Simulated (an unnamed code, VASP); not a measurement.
## One calculation of La, two programs

```
La
1.0
     3.77270    0.00000    0.00000
    -1.88635    3.26725    0.00000
     0.00000    0.00000   12.11270
La
4
Direct
  0.00000 0.00000 0.00000
  0.00000 0.00000 0.50000
  0.33333 0.66667 0.75000
  0.66667 0.33333 0.25000
```

Alike in both runs: task single point; functional PBE; k mesh 13 × 13 × 4; occupations fermi-dirac, width 0.1 eV; no spin polarisation.

```csv
,VASP,unnamed code
version,VASP 6.6.1,unnamed code
potentials or method,"VASP PAW PBE potentials, release 64 (La)","plane waves (420 eV) with PAW, scalar-relativistic"
plane-wave cutoff (eV),520,420
valence electrons in the cell,44,44
```

|  | VASP | unnamed code | unnamed code less VASP |
| --- | --- | --- | --- |
| pressure (GPa) | 0.0 | 0.0 | -0.07 |

Neither program's run includes spin-orbit coupling.
